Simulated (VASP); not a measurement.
# CaO (Fm-3m) in VASP: settings compared, part 2 of 2

VASP 6.6.1. The steps go on from the part before.

## (3) Single point, BLYP

File INCAR:

```
SYSTEM = CaO
AGGAC = 1.0 ; AGGAX = 1.0
ALDAC = 0.0 ; ALDAX = 1.0
ALGO = Normal ; EDIFF = 1E-6
ENCUT = 600 ; GGA = B5
GGA_COMPAT = .FALSE. ; ISIF = 2
ISMEAR = 0 ; LASPH = .TRUE.
LCHARG = .FALSE. ; LREAL = .FALSE.
LWAVE = .FALSE. ; NBANDS = 15
NELM = 120 ; PREC = Accurate
SIGMA = 0.01
```

File KPOINTS:

```
k-points
0
G
  6 6 6
  0 0 0
```

File POSCAR:

```
CaO
1.0
    0.0000000000      2.4065000000      2.4065000000
    2.4065000000      0.0000000000      2.4065000000
    2.4065000000      2.4065000000      0.0000000000
Ca O
1 1
Direct
    0.0000000000      0.0000000000      0.0000000000
    0.5000000000      0.5000000000      0.5000000000
```

Potentials or basis: VASP PAW PBE potentials, release 64 (Ca_sv, O).

Started as:

```console
> cat potpaw_PBE.64/Ca_sv/POTCAR potpaw_PBE.64/O/POTCAR > POTCAR
> mpirun -np 1 vasp_std > vasp.out
```

OUTCAR:

```text
SYSTEM = CaO
   EDIFF = 1E-6
   ENCUT = 600
   GGA = B5
   ISIF = 2
   ISMEAR = 0
   LASPH = .TRUE.
   LREAL = .FALSE.
   NELM = 120
   PREC = Accurate

 ion  position               nearest neighbor table
   1  0.000  0.000  0.000-   2 2.41   2 2.41   2 2.41   2 2.41   2 2.41   2 2.41
   2  0.500  0.500  0.500-   1 2.41   1 2.41   1 2.41   1 2.41   1 2.41   1 2.41

  LATTYP: Found a face centered cubic cell.
 ALAT       =     4.8130000000

  Lattice vectors:

 A1 = (   0.0000000000,   2.4065000000,   2.4065000000)
 A2 = (   2.4065000000,   0.0000000000,   2.4065000000)
 A3 = (   2.4065000000,   2.4065000000,   0.0000000000)

Analysis of symmetry for initial positions (statically):
=====================================================================
 Subroutine PRICEL returns:
 Original cell was already a primitive cell.

 Routine SETGRP: Setting up the symmetry group for a
 face centered cubic supercell.

 Subroutine GETGRP returns: Found 48 space group operations
 (whereof 48 operations were pure point group operations)
 out of a pool of 48 trial point group operations.

The static configuration has the point symmetry O_h .

Analysis of symmetry for dynamics (positions and initial velocities):
=====================================================================
 Subroutine PRICEL returns:
 Original cell was already a primitive cell.

 Routine SETGRP: Setting up the symmetry group for a
 face centered cubic supercell.

 Subroutine GETGRP returns: Found 48 space group operations
 (whereof 48 operations were pure point group operations)
 out of a pool of 48 trial point group operations.

The dynamic configuration has the point symmetry O_h .

 Subroutine INISYM returns: Found 48 space group operations
 (whereof 48 operations are pure point group operations),
 and found     1 'primitive' translations

----------------------------------------------------------------------------------------
[... 112 lines left out ...]
   IVDW    =     0    specifies the selected vdW correction
   LEPSILON=     F    determine dielectric tensor
   LRPA    =     F    only Hartree local field effects (RPA)
 non-spin polarized calculation
 Gauss-broadening in eV      SIGMA  =   0.01
  energy-cutoff  :      600.00
  volume of cell :       27.87
 maximum number of plane-waves:       941
   NGX = 13   NGY = 13   NGZ = 13

 number of electron      15.9999997 magnetization

 Free energy of the ion-electron system (eV)
  ---------------------------------------------------
  ext. energy  EPLUGINS =         0.00000000
  ---------------------------------------------------
  free energy    TOTEN  =       -12.28856932 eV

  energy without entropy =      -12.28856932  energy(sigma->0) =      -12.28856932

 E-fermi :   2.8303     XC(G=0): -10.0132

 val. band max:        2.6442269512   @ k =   0.0000   0.0000   0.0000
 cond. band min:       6.3759737348   @ k =   0.5000   0.5000   0.0000
 fundamental gap:      3.7317467836
 Fermi energy:         2.8302680513

 k-point     1 :       0.0000    0.0000    0.0000
  band No.  band energies     occupation
      1     -34.9925      2.00000
      2     -15.8586      2.00000
      3     -15.8586      2.00000
      4     -15.8586      2.00000
      5     -12.7739      2.00000
      6       2.6442      2.00000
      7       2.6442      2.00000
      8       2.6442      2.00000
      9       7.6019      0.00000
     10       8.8058      0.00000
     11       8.8058      0.00000
     12       8.8058      0.00000
     13      10.2678      0.00000
     14      10.2678      0.00000
[... 257 lines left out ...]
      2     -16.3515      2.00000
      3     -16.2194      2.00000
      4     -16.1715      2.00000
      5     -12.2656      2.00000
      6       1.4777      2.00000
      7       1.5869      2.00000
      8       1.8648      2.00000
      9       7.7223      0.00000
     10      10.2880      0.00000
     11      10.8738      0.00000
     12      11.9941      0.00000
     13      12.1841      0.00000
     14      15.6810      0.00000
     15      16.2852      0.00000

------------------------ aborting loop because EDIFF is reached ----------------------------------------

  FORCE on cell =-STRESS in cart. coord.  units (eV):
  Direction    XX          YY          ZZ          XY          YZ          ZX
  --------------------------------------------------------------------------------------
  -------------------------------------------------------------------------------------
  Total        0.7726821      0.7726821      0.7726821     -0.0000000      0.0000000     -0.0000000
  in kB       44.4144023     44.4144023     44.4144023     -0.0000000      0.0000000     -0.0000000
  external PRESSURE =      44.4144023 kB  Pullay stress =       0.0000000 kB

 VOLUME and BASIS-vectors are now :
 -----------------------------------------------------------------------------
  energy-cutoff  :      600.00
  volume of cell :       27.87
      direct lattice vectors                 reciprocal lattice vectors
     0.000000000  2.406500000  2.406500000    -0.207770621  0.207770621  0.207770621
     2.406500000  0.000000000  2.406500000     0.207770621 -0.207770621  0.207770621
     2.406500000  2.406500000  0.000000000     0.207770621  0.207770621 -0.207770621

 POSITION                                       TOTAL-FORCE (eV/Angst)
 -----------------------------------------------------------------------------------
      0.00000      0.00000      0.00000         0.000000      0.000000      0.000000
      2.40650      2.40650      2.40650        -0.000000     -0.000000     -0.000000
 -----------------------------------------------------------------------------------
    total drift:                                0.000000      0.000000      0.000000

  FREE ENERGIE OF THE ION-ELECTRON SYSTEM (eV)
  ---------------------------------------------------
  free  energy   TOTEN  =       -12.2885693204 eV

  energy  without entropy=      -12.2885693204  energy(sigma->0) =      -12.28856932
```

OSZICAR:

```text
N       E                     dE             d eps       ncg     rms          rms(c)
DAV:   1     0.131030350029E+03    0.13103E+03   -0.89910E+03   480   0.120E+03
DAV:   2    -0.861355352202E+01   -0.13964E+03   -0.13115E+03   613   0.307E+02
DAV:   3    -0.141942718898E+02   -0.55807E+01   -0.55320E+01   578   0.617E+01
DAV:   4    -0.143633780469E+02   -0.16911E+00   -0.16905E+00   659   0.963E+00
DAV:   5    -0.143654848704E+02   -0.21068E-02   -0.21068E-02   551   0.967E-01    0.926E+00
DAV:   6    -0.123861357981E+02    0.19793E+01   -0.63613E+00   515   0.240E+01    0.372E+00
DAV:   7    -0.123032448325E+02    0.82891E-01   -0.50165E-01   523   0.715E+00    0.182E+00
DAV:   8    -0.122896634730E+02    0.13581E-01   -0.91143E-02   620   0.306E+00    0.431E-01
DAV:   9    -0.122881155586E+02    0.15479E-02   -0.48681E-03   524   0.539E-01    0.116E-01
DAV:  10    -0.122885776571E+02   -0.46210E-03   -0.49243E-04   557   0.203E-01    0.367E-02
DAV:  11    -0.122885686555E+02    0.90016E-05   -0.41173E-05   578   0.682E-02    0.698E-03
DAV:  12    -0.122885693204E+02   -0.66485E-06   -0.61274E-06   564   0.230E-02
   1 F= -.12288569E+02 E0= -.12288569E+02  d E =-.379362-154
```

Run time: 14 s. Hardware: 1 thread of AMD EPYC 7R13 (Zen 3), shared host; peak memory 0.13 GiB.

Results:

| Item | Value |
| --- | --- |
| Free energy | -12.2886 eV |
| Pressure | 4.4 GPa |
| Band gap on the k mesh | 3.73 eV (least direct gap 4.10 eV) |

Caveat: the cell stands under pressure; the PAW data sets were made with another functional, which shifts forces and pressure a little. A k mesh can miss the band edges.

## (4) Single point, PBE

File INCAR:

```
ALGO = Normal
EDIFF = 1E-6
ENCUT = 600
GGA = PE
GGA_COMPAT = F
ISIF = 2
ISMEAR = 0
LASPH = T
LCHARG = T
LELF = T
LREAL = F
LVHAR = T
LWAVE = F
NBANDS = 15
NELM = 120
PREC = Accurate
SIGMA = 0.01
```

File KPOINTS:

```
k-points
0
Gamma
  6 6 6
```

POSCAR is that of step 3.

Started as:

```console
> cat potpaw_PBE.64/Ca_sv/POTCAR potpaw_PBE.64/O/POTCAR > POTCAR
> mpirun -np 1 vasp_std > vasp.out
```

Wall time 7.7 s (1 thread of AMD EPYC 7R13 (Zen 3), shared host); peak memory 0.13 GiB.

It converged, with:

| Property | Result |
| --- | --- |
| Free energy | -12.8049 eV |
| Pressure | 1.6 GPa |
| Band gap on the k mesh | 3.64 eV (least direct gap 4.01 eV) |

Levels at points of the mesh, in eV from the valence-band top:
| k point | band 4 | band 5 | band 6 | band 7 | band 8 | band 9 | band 10 | band 11 | band 12 | band 13 |
| --- | --- | --- | --- | --- | --- | --- | --- | --- | --- | --- |
| (0.00, 0.00, 0.00) | -18.42 | -15.52 | 0.00 | 0.00 | 0.00 | 4.68 | 6.22 | 6.22 | 6.22 | 7.71 |
| (0.50, 0.00, 0.00) | -18.47 | -14.34 | -2.63 | -1.19 | -1.19 | 7.03 | 8.33 | 8.33 | 8.47 | 10.39 |
| (0.50, 0.50, 0.00) | -18.65 | -15.29 | -1.30 | -0.38 | -0.38 | 3.64 | 8.01 | 8.87 | 9.51 | 9.51 |

A k mesh can miss the band edges.

## (5) Single point, RPBE

File INCAR:

```
PREC = Accurate
ENCUT = 600
EDIFF = 1E-6
ISMEAR = 0
SIGMA = 0.01
LREAL = F
LASPH = T
NELM = 120
ALGO = Normal
ISIF = 2
LWAVE = F
LCHARG = F
GGA = RP
NBANDS = 15
GGA_COMPAT = F
```

File KPOINTS:

```
Automatic mesh
0
Gamma
  6 6 6
```

POSCAR is that of step 4.

Potentials or basis: VASP PAW PBE potentials, release 64 (Ca_sv, O).

Started as:

```console
> cat potpaw_PBE.64/Ca_sv/POTCAR potpaw_PBE.64/O/POTCAR > POTCAR
> mpirun -np 1 vasp_std > vasp.out
```

OUTCAR:

```text
PREC = Accurate
   ENCUT = 600
   EDIFF = 1E-6
   ISMEAR = 0
   LREAL = F
   LASPH = T
   NELM = 120
   ISIF = 2
   GGA = RP

 ion  position               nearest neighbor table
   1  0.000  0.000  0.000-   2 2.41   2 2.41   2 2.41   2 2.41   2 2.41   2 2.41
   2  0.500  0.500  0.500-   1 2.41   1 2.41   1 2.41   1 2.41   1 2.41   1 2.41

  LATTYP: Found a face centered cubic cell.
 ALAT       =     4.8130000000

  Lattice vectors:

 A1 = (   0.0000000000,   2.4065000000,   2.4065000000)
 A2 = (   2.4065000000,   0.0000000000,   2.4065000000)
 A3 = (   2.4065000000,   2.4065000000,   0.0000000000)

Analysis of symmetry for initial positions (statically):
=====================================================================
 Subroutine PRICEL returns:
 Original cell was already a primitive cell.

 Routine SETGRP: Setting up the symmetry group for a
 face centered cubic supercell.

 Subroutine GETGRP returns: Found 48 space group operations
 (whereof 48 operations were pure point group operations)
 out of a pool of 48 trial point group operations.

[... 164 lines left out ...]
      3     -16.0219      2.00000
      4     -16.0219      2.00000
      5     -13.1149      2.00000
      6       2.5027      2.00000
      7       2.5027      2.00000
      8       2.5027      2.00000
      9       7.3359      0.00000
     10       8.7808      0.00000
     11       8.7808      0.00000
     12       8.7808      0.00000
     13      10.2298      0.00000
     14      10.2298      0.00000
[... 257 lines left out ...]
      2     -16.5110      2.00000
      3     -16.3878      2.00000
      4     -16.3319      2.00000
      5     -12.6005      2.00000
      6       1.3068      2.00000
      7       1.4447      2.00000
      8       1.7074      2.00000
      9       7.6101      0.00000
     10      10.2130      0.00000
     11      10.8220      0.00000
     12      12.0060      0.00000
     13      12.1606      0.00000
     14      15.4861      0.00000
     15      16.2584      0.00000

------------------------ aborting loop because EDIFF is reached ----------------------------------------

  FORCE on cell =-STRESS in cart. coord.  units (eV):
  Direction    XX          YY          ZZ          XY          YZ          ZX
  --------------------------------------------------------------------------------------
  -------------------------------------------------------------------------------------
  Total        0.9453717      0.9453717      0.9453717      0.0000000     -0.0000000     -0.0000000
  in kB       54.3407460     54.3407460     54.3407460      0.0000000     -0.0000000     -0.0000000
  external PRESSURE =      54.3407460 kB  Pullay stress =       0.0000000 kB

 VOLUME and BASIS-vectors are now :
 -----------------------------------------------------------------------------
  energy-cutoff  :      600.00
  volume of cell :       27.87
      direct lattice vectors                 reciprocal lattice vectors
     0.000000000  2.406500000  2.406500000    -0.207770621  0.207770621  0.207770621
     2.406500000  0.000000000  2.406500000     0.207770621 -0.207770621  0.207770621
     2.406500000  2.406500000  0.000000000     0.207770621  0.207770621 -0.207770621

 POSITION                                       TOTAL-FORCE (eV/Angst)
 -----------------------------------------------------------------------------------
      0.00000      0.00000      0.00000        -0.000000     -0.000000     -0.000000
      2.40650      2.40650      2.40650         0.000000      0.000000      0.000000
 -----------------------------------------------------------------------------------
    total drift:                                0.000000      0.000000      0.000000

  FREE ENERGIE OF THE ION-ELECTRON SYSTEM (eV)
  ---------------------------------------------------
  free  energy   TOTEN  =       -12.0744173809 eV

  energy  without entropy=      -12.0744173809  energy(sigma->0) =      -12.07441738
```

OSZICAR:

```text
N       E                     dE             d eps       ncg     rms          rms(c)
DAV:   1     0.130633540257E+03    0.13063E+03   -0.89825E+03   480   0.120E+03
DAV:   2    -0.803564410810E+01   -0.13867E+03   -0.13019E+03   599   0.307E+02
DAV:   3    -0.135841354474E+02   -0.55485E+01   -0.54947E+01   585   0.615E+01
DAV:   4    -0.137558995548E+02   -0.17176E+00   -0.17171E+00   652   0.968E+00
DAV:   5    -0.137580584174E+02   -0.21589E-02   -0.21589E-02   558   0.986E-01    0.860E+00
DAV:   6    -0.121048548709E+02    0.16532E+01   -0.50632E+00   551   0.219E+01    0.353E+00
DAV:   7    -0.120579410060E+02    0.46914E-01   -0.41165E-01   537   0.657E+00    0.184E+00
DAV:   8    -0.120754966926E+02   -0.17556E-01   -0.89796E-02   613   0.323E+00    0.471E-01
DAV:   9    -0.120731836154E+02    0.23131E-02   -0.56914E-03   494   0.650E-01    0.121E-01
DAV:  10    -0.120744325151E+02   -0.12489E-02   -0.16382E-03   529   0.338E-01    0.431E-02
DAV:  11    -0.120744152693E+02    0.17246E-04   -0.89042E-05   599   0.969E-02    0.737E-03
DAV:  12    -0.120744169717E+02   -0.17024E-05   -0.18035E-05   529   0.354E-02    0.344E-03
DAV:  13    -0.120744173809E+02   -0.40917E-06   -0.93493E-07   497   0.790E-03
   1 F= -.12074417E+02 E0= -.12074417E+02  d E =-.129364E-87
```

It took 7.6 s on 1 thread of AMD EPYC 7R13 (Zen 3), shared host; peak memory 0.12 GiB.

What came out:

```yaml
Free_energy: -12.0744 eV
Pressure: 5.4 GPa
Band_gap_on_the_k_mesh: 3.75 eV (least direct gap 4.12 eV)
```

Caveat: the cell stands under pressure; the PAW data sets were made with another functional, which shifts forces and pressure a little. Expect the measured gap to be larger: semilocal functionals such as RPBE lack the derivative discontinuity.

## (6) Summary

| level | gap on the mesh (eV) | pressure (GPa) |
| --- | --- | --- |
| PBEsol | 3.54 | -2.6 |
| BLYP | 3.73 | 4.4 |
| PBE | 3.64 | 1.6 |
| RPBE | 3.75 | 5.4 |

Alike in all rows: task single point; potentials or basis VASP PAW PBE potentials, release 64 (Ca_sv, O); no spin polarisation; cell as given; k mesh 6 × 6 × 6; cutoff (eV) 600; smearing gaussian 0.01 eV.

On the cell as given the gap runs from 3.54 eV (PBEsol) to 3.75 eV (RPBE). The pressure there spans -2.6 GPa (PBEsol) to 5.4 GPa (RPBE); a positive pressure means that this level wants a larger cell, a negative one a smaller.

Caveats: the PAW data sets were made with another functional, which shifts forces and pressure a little (at least some runs); the cell stands under pressure (at least some runs).

Absolute energies hang on the potentials; compare differences alone.
